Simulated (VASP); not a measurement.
# Fe in VASP: single point with PBEsol

Aim: the single point of Fe with PBEsol.

All numbers are computed with VASP 6.6.1; they aren't measurements. Logs are shortened: lines on timing, memory, paths and dates and some standing lists are left out, and cuts for length are marked.

## Step 1: The cell of the first run

The cell holds a slab with vacuum, 5 atoms: a = 2.415 Å, b = 2.415 Å, c = 20.886 Å, α = 90.00°, β = 90.00°, γ = 109.47°.

## Step 2: Single point, PBEsol, collinear spin, ferromagnetic start

The input, INCAR:

```
ALGO     = Normal         # electronic algorithm
DIPOL    = 0.5 0.5 0.500
EDIFF    = 1E-6           # SCF threshold, eV
ENCUT    = 520            # plane-wave cutoff, eV
GGA      = PS             # functional
GGA_COMPAT= F            
IDIPOL   = 3            
ISIF     = 2              # what is computed and relaxed
ISMEAR   = -1             # smearing method
ISPIN    = 2              # spin polarisation
LASPH    = T              # aspherical terms in the spheres
LCHARG   = F              # write CHGCAR
LDIPOL   = T            
LMAXMIX  = 4              # l up to which the mixer works
LORBIT   = 11             # projections on sites
LREAL    = F              # projectors in reciprocal space
LWAVE    = F              # write WAVECAR
MAGMOM   = 2.5 2.5 2.5 2.5 2.5 # initial moments
NBANDS   = 32             # bands
NELM     = 200            # most SCF steps
NELMDL   = -8           
PREC     = Accurate       # precision mode
SIGMA    = 0.1            # smearing width, eV
```

The input, KPOINTS:

```
k-points
0
Gamma
  18 18 1
```

The input, POSCAR:

```
Fe
1.0
    2.4145914292      0.0000000000      0.0000000000
   -0.8048638097      2.2764986311      0.0000000000
    0.0000000000      0.0000000000     20.8860000000
Fe
5
Direct
    0.0000000000      0.0000000000      0.3121183398
    0.5000000000      0.5000000000      0.4058105608
    0.0000000000      0.0000000000      0.4999998648
    0.5000000000      0.5000000000      0.5941893395
    0.0000000000      0.0000000000      0.6878818951
```

Potentials or basis: VASP PAW PBE potentials, release 64 (Fe).

Launch:

```console
$ cat potpaw_PBE.64/Fe/POTCAR > POTCAR
$ mpirun -np 1 vasp_std > vasp.out
```

OUTCAR:

```text
EDIFF = 1E-6
   ENCUT = 520
   GGA = PS
   ISIF = 2
   ISMEAR = -1
   ISPIN = 2
   LASPH = T
   LORBIT = 11
   LREAL = F
   NELM = 200
   NELMDL = -8
   PREC = Accurate

 ion  position               nearest neighbor table
   1  0.000  0.000  0.312-   2 2.40   2 2.40   2 2.78   2 2.78
   2  0.500  0.500  0.406-   1 2.40   1 2.40   3 2.41   3 2.41   1 2.78   1 2.78   3 2.79   3 2.79

   3  0.000  0.000  0.500-   2 2.41   2 2.41   4 2.41   4 2.41   2 2.79   2 2.79   4 2.79   4 2.79

   4  0.500  0.500  0.594-   5 2.40   5 2.40   3 2.41   3 2.41   5 2.78   5 2.78   3 2.79   3 2.79

   5  0.000  0.000  0.688-   4 2.40   4 2.40   4 2.78   4 2.78

  LATTYP: Found a base centered orthorhombic cell.
 ALAT       =     2.7881300232
 B/A-ratio  =     1.4142135624
 C/A-ratio  =     7.4910423209

  Lattice vectors:

 A1 = (   2.4145914292,   0.0000000000,   0.0000000000)
 A2 = (  -0.8048638097,   2.2764986311,   0.0000000000)
 A3 = (   0.0000000000,   0.0000000000,  20.8860000000)

Analysis of symmetry for initial positions (statically):
=====================================================================
 Subroutine PRICEL returns:
 Original cell was already a primitive cell.

 Routine SETGRP: Setting up the symmetry group for a
 base centered orthorhombic supercell.

 Subroutine GETGRP returns: Found  8 space group operations
 (whereof  8 operations were pure point group operations)
 out of a pool of  8 trial point group operations.

The static configuration has the point symmetry D_2h.

Analysis of symmetry for dynamics (positions and initial velocities):
=====================================================================
 Subroutine PRICEL returns:
 Original cell was already a primitive cell.

 Routine SETGRP: Setting up the symmetry group for a
 base centered orthorhombic supercell.

 Subroutine GETGRP returns: Found  8 space group operations
 (whereof  8 operations were pure point group operations)
 out of a pool of  8 trial point group operations.

The dynamic configuration has the point symmetry D_2h.

Analysis of structural, dynamic, and magnetic symmetry:
=====================================================================
 Subroutine PRICEL returns:
 Original cell was already a primitive cell.

 Routine SETGRP: Setting up the symmetry group for a
 base centered orthorhombic supercell.

[... 144 lines left out ...]
 maximum number of plane-waves:      3147
 NGX is ok and might be reduce to    18
   NGX =  9   NGY =  9   NGZ = 77

 dipolmoment           0.000000      0.000000     -0.000000 electrons x Angstroem

 number of electron      40.0000013 magnetization      11.3090705

 dipolmoment           0.000000      0.000000      0.000000 electrons x Angstroem

 Free energy of the ion-electron system (eV)
  ---------------------------------------------------
  ext. energy  EPLUGINS =         0.00000000
  ---------------------------------------------------
  free energy    TOTEN  =       -42.69540704 eV

  energy without entropy =      -42.51094810  energy(sigma->0) =      -42.60317757

 E-fermi :   0.4467     XC(G=0):  -7.3348

 val. band max:        0.4466100044   @ k =   0.4444   0.2778   0.0000
 cond. band min:       0.4481270249   @ k =   0.4444   0.2778   0.0000
 fundamental gap:      0.0015170205
 Fermi energy:         0.4467294909

 spin component 1

 k-point     1 :       0.0000    0.0000    0.0000
  band No.  band energies     occupation
      1      -8.0930      1.00000
      2      -7.1560      1.00000
      3      -5.8474      1.00000
      4      -4.9483      1.00000
      5      -4.7925      1.00000
      6      -3.1005      1.00000
[... 829 lines left out ...]
     31       3.8346      0.00000
     32       6.2928      0.00000

 [... further k-points ...]

 spin component 2

 k-point     1 :       0.0000    0.0000    0.0000
  band No.  band energies     occupation
      1      -7.8058      1.00000
      2      -6.8237      1.00000
      3      -5.3925      1.00000
      4      -4.0849      1.00000
      5      -3.5878      1.00000
      6      -1.4168      1.00000
[... 829 lines left out ...]
     31       5.0215      0.00000
     32       6.4091      0.00000

 [... further k-points ...]

------------------------ aborting loop because EDIFF is reached ----------------------------------------

 vacuum level on the upper side and lower side of the slab       (xc-potential included)        -0.002        -0.002

  FORCE on cell =-STRESS in cart. coord.  units (eV):
  Direction    XX          YY          ZZ          XY          YZ          ZX
  --------------------------------------------------------------------------------------
  -------------------------------------------------------------------------------------
  Total       -1.2117197     -1.4604717      0.0293080     -0.3517885      0.0000000      0.0000000
  in kB      -16.9101096    -20.3815595      0.4090061     -4.9093716      0.0000000      0.0000000
  external PRESSURE =     -12.2942210 kB  Pullay stress =       0.0000000 kB

 VOLUME and BASIS-vectors are now :
 -----------------------------------------------------------------------------
  energy-cutoff  :      520.00
  volume of cell :      114.81
      direct lattice vectors                 reciprocal lattice vectors
     2.414591429  0.000000000  0.000000000     0.414148741  0.146423692  0.000000000
    -0.804863810  2.276498631  0.000000000     0.000000000  0.439271075  0.000000000
     0.000000000  0.000000000 20.886000000     0.000000000  0.000000000  0.047878962

 POSITION                                       TOTAL-FORCE (eV/Angst)
 -----------------------------------------------------------------------------------
      0.00000      0.00000      6.51890        -0.000000      0.000000     -0.001673
      0.80486      1.13825      8.47576         0.000000      0.000000     -0.002886
      0.00000      0.00000     10.44300        -0.000000      0.000000      0.000000
      0.80486      1.13825     12.41024        -0.000000     -0.000000      0.002886
      0.00000      0.00000     14.36710        -0.000000     -0.000000      0.001673
 -----------------------------------------------------------------------------------
    total drift:                               -0.000000     -0.000000      0.000083

  FREE ENERGIE OF THE ION-ELECTRON SYSTEM (eV)
  ---------------------------------------------------
  free  energy   TOTEN  =       -42.6954070430 eV

  energy  without entropy=      -42.5109481047  energy(sigma->0) =      -42.60317757

 vacuum level on the upper side and lower side of the slab         5.403         5.403

 total charge

# of ion       s       p       d       tot
------------------------------------------
    1        0.497   0.436   6.247   7.180
    2        0.510   0.585   6.290   7.386
    3        0.511   0.587   6.282   7.380
    4        0.510   0.585   6.290   7.386
    5        0.497   0.436   6.247   7.180
--------------------------------------------------
tot          2.527   2.631  31.356  36.513

 magnetization (x)

# of ion       s       p       d       tot
------------------------------------------
    1       -0.004  -0.014   2.437   2.419
    2       -0.014  -0.048   2.190   2.129
    3       -0.012  -0.046   2.103   2.046
    4       -0.014  -0.048   2.190   2.129
    5       -0.004  -0.014   2.437   2.419
--------------------------------------------------
tot         -0.047  -0.170  11.359  11.142
```

It took 46 min on 1 thread of Intel Xeon 8259CL, shared host; peak memory 0.57 GiB.

Results:

| Item | Value |
| --- | --- |
| Free energy | -42.6954 eV |
| Net moment | 11.31 μB per cell |
| Site moments | Fe +2.42, +2.13, +2.05 (each value once) μB |
| Valence electrons inside the program's atomic spheres | Fe 7.18, 7.39, 7.38 (each value once) |

Forces on the atoms (eV/Å):
```
Fe   0.000  0.000 -0.002
Fe   0.000  0.000 -0.003
Fe   0.000  0.000  0.000
Fe   0.000  0.000  0.003
Fe   0.000  0.000  0.002
```

Levels at points of the mesh, in eV from the Fermi level:
Spin up:
```tsv
k point	band 22	band 23	band 24	band 25	band 26	band 27	band 28	band 29
(0.00, 0.00, 0.00)	-1.06	-1.05	-1.03	-0.96	-0.91	-0.87	-0.45	-0.32
(0.50, 0.00, 0.00)	-0.57	-0.46	-0.18	0.15	0.75	1.26	1.79	2.16
(0.50, 0.50, 0.00)	0.27	0.37	0.44	0.48	1.08	2.78	4.80	6.91
```
Spin down:
```csv
k point,band 11,band 12,band 13,band 14,band 15,band 16,band 17,band 18,band 19,band 20
"(0.00, 0.00, 0.00)",-0.72,-0.62,-0.49,-0.45,-0.38,0.09,0.28,0.62,1.13,1.23
"(0.50, 0.00, 0.00)",-1.14,-0.72,-0.34,0.52,1.11,1.27,1.30,1.36,1.52,1.53
"(0.50, 0.50, 0.00)",-0.82,0.08,0.82,0.89,0.89,1.26,1.31,1.56,1.80,2.06
```

Caveat: the PAW data sets were made with another functional, which shifts forces and pressure a little.
